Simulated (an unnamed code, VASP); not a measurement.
# BN: VASP beside the unnamed code

```xyz
2
Lattice="2.5170 0.0000 0.0000 -1.2585 2.1798 0.0000 0.0000 0.0000 28.0000" Properties=species:S:1:pos:R:3 pbc="T T T"
B     0.0000    1.4532   14.2855
N     1.2585    0.7266   13.7145
```

Alike in both runs: task single point; functional PBE; k mesh 12 × 12 × 1; occupations gaussian, width 0.02 eV; no spin polarisation.

```csv
,VASP,unnamed code
version,VASP 6.6.1,unnamed code
potentials or method,"VASP PAW PBE potentials, release 64 (B, N)","scalar-relativistic, plane waves, PAW"
plane-wave cutoff (eV),520,420
valence electrons in the cell,8,8
```

|  | VASP | unnamed code | unnamed code less VASP |
| --- | --- | --- | --- |
| gap on the k mesh at the Fermi level (eV) | 1.46 | 1.46 | -0.006 |
| least direct gap on the mesh (eV) | 1.46 | 1.46 | -0.006 |
| rms of the force components (eV/Å) | 4.734 | 4.742 | +0.0075 |

Atom by atom the forces differ by 0.007 eV/Å (rms over components).

Run times:

|  | VASP | unnamed code |
| --- | --- | --- |
| wall time | not given | 1.5 s |
| run on | 1 core | 1 thread |
| processor | Intel Xeon 8259CL | AMD EPYC 9R45 (Zen 5) |
| launch command | `mpirun -np 1 vasp_std > vasp.out` | `dft run input.yaml --threads 1 --pin off --max-ram 3072MiB --backend cpu --events-out ev --progress --plain --runs-dir out` |

Each time is that of a single run on a shared host, so it is rough. A run may also have computed things that aren't shown. The unnamed code was a development build. These times show the scale of the cost.
